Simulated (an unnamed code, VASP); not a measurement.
**Two plane-wave programs on BaZrO3**

The input POSCAR:

```
BaZrO3
1.0
    4.1056849517      0.0000000000      0.0000000000
    0.0000000000      4.1056849517      0.0000000000
    0.0000000000      0.0000000000      4.1056849517
Ba Zr O
1 1 3
Direct
    0.0000000000      0.0000000000      0.0000000000
    0.5000000000      0.5000000000      0.5000000000
    0.0000000000      0.5000000000      0.5000000000
    0.5000000000      0.0000000000      0.5000000000
    0.5000000000      0.5000000000      0.0000000000
```

INCAR.step1

```
ALGO = Normal
EDIFF = 1E-5
ENCUT = 520
GGA = PE
ISIF = 2
ISMEAR = 0
LASPH = True
LCHARG = False
LREAL = False
LWAVE = True
NBANDS = 28
NELM = 100
PREC = Accurate
SIGMA = 0.01
```

The input INCAR.step2:

```
ALGO = Normal
EDIFF = 1E-6
ENCUT = 520
GGA = PE
HFSCREEN = 0.2079
ISIF = 2
ISMEAR = 0
ISTART = 1
LASPH = True
LCHARG = False
LHFCALC = True
LREAL = False
LWAVE = False
NBANDS = 28
NELM = 100
PREC = Accurate
PRECFOCK = Fast
SIGMA = 0.01
```

Contents of KPOINTS:

```
k-points
0
Gamma
  4 4 4
```

Input for the unnamed code:

```yaml
crystal:
  lattice:
    - [4.1056849517, 0.0, 0.0]
    - [0.0, 4.1056849517, 0.0]
    - [0.0, 0.0, 4.1056849517]
  atoms:
    - { symbol: Ba, position: [0.0, 0.0, 0.0] }
    - { symbol: Zr, position: [0.5, 0.5, 0.5] }
    - { symbol: O, position: [0.0, 0.5, 0.5] }
    - { symbol: O, position: [0.5, 0.0, 0.5] }
    - { symbol: O, position: [0.5, 0.5, 0.0] }
kpoints:
  mp_grid: { grid: [4, 4, 4] }
  band_path:
    path: [[0.0, 0.0, 0.0], [0.0, 0.5, 0.0], [0.5, 0.5, 0.0], [0.5, 0.5, 0.5]]
    npoints: 1
hamiltonian:
  xc: hse06
scf:
  occupations: { method: fixed }
  n_extra_bands: 5
output:
  forces: true
  stress: true
  eigenvalues: true
```

Change from the starting cell: strain -2.4%.

Alike in both runs: task single point; functional HSE06; k mesh 4 × 4 × 4; no spin polarisation.

|  | VASP | unnamed code |
| --- | --- | --- |
| version | VASP 6.6.1 | unnamed code |
| potentials or method | VASP PAW PBE potentials, release 64 (Ba_sv, Zr_sv, O) | plane waves, PAW |
| plane-wave cutoff (eV) | 520 | 420 |
| occupations | gaussian, width 0.01 eV | fixed |
| valence electrons in the cell | 40 | 40 |

```tsv
	VASP	unnamed code	unnamed code less VASP
gap on the k mesh at the Fermi level (eV)	4.82	4.87	+0.053
pressure (GPa)	13.2	11.8	-1.36
```

The unnamed code's warnings: stress exchange threshold loose, stress scf threshold loose.

Spin-orbit coupling is off throughout.

Cost of the runs:

- unnamed code: 20 s of wall time on 4 threads of an Intel Xeon Platinum 8488C (Sapphire Rapids), started by `dft run input.yaml --threads 4 --pin off --max-ram 4608MiB --backend cpu --events-out ev --progress --plain --runs-dir out`.

Each time is that of a single run on a shared host, so it is rough. A run may also have computed things that aren't shown. The unnamed code was a development build.
